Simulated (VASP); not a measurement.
## AlN: single point with PBE+D3(BJ)

AlN, a slab with vacuum:

```
Al N
1.0
     3.12108    0.00000    0.00000
    -1.56054    2.70294    0.00000
     0.00000    0.00000   17.50000
Al N
2 2
Cartesian
  0.0000 1.8020 4.5000
  0.5202 1.5016 8.8000
  1.5605 0.9010 4.5000
  -1.0404 2.4026 8.8000
```

This cell differs from its parent crystal: layers slid over each other.

```
Program             : VASP 6.6.1
Task                : single point
Functional          : PBE
Dispersion          : D3(BJ)
Potentials or basis : VASP PAW PBE potentials, release 64 (Al, N)
Cutoff              : 520 eV
k mesh              : 9 × 9 × 1
Occupations         : gaussian, width 0.05 eV
Spin                : no spin polarisation
```

| Property | Result |
| --- | --- |
| Largest force | 0.082 eV/Å |
| Band gap on the k mesh | 2.51 eV (least direct gap 3.24 eV) |
| Dispersion energy per atom | -0.117 eV |

Forces in eV/Å, atoms in the order of the input:
```
Al  -0.010  0.006  0.081
Al   0.010 -0.006 -0.081
N   -0.004  0.002  0.000
N    0.004 -0.002  0.000
```

Levels at points of the mesh, in eV from the valence-band top:
| k point | band 4 | band 5 | band 6 | band 7 | band 8 | band 9 | band 10 | band 11 | band 12 | band 13 |
| --- | --- | --- | --- | --- | --- | --- | --- | --- | --- | --- |
| (0.00, 0.00, 0.00) | -2.02 | -0.74 | -0.74 | -0.73 | -0.73 | 2.51 | 3.65 | 4.95 | 5.87 | 6.26 |

It took 48 s on 1 thread of Intel(R) Xeon(R) Processor (Emerald Rapids) (shared host), peak memory 0.29 GiB.

Caveat: the cell differs from its parent crystal (layers slid over each other).
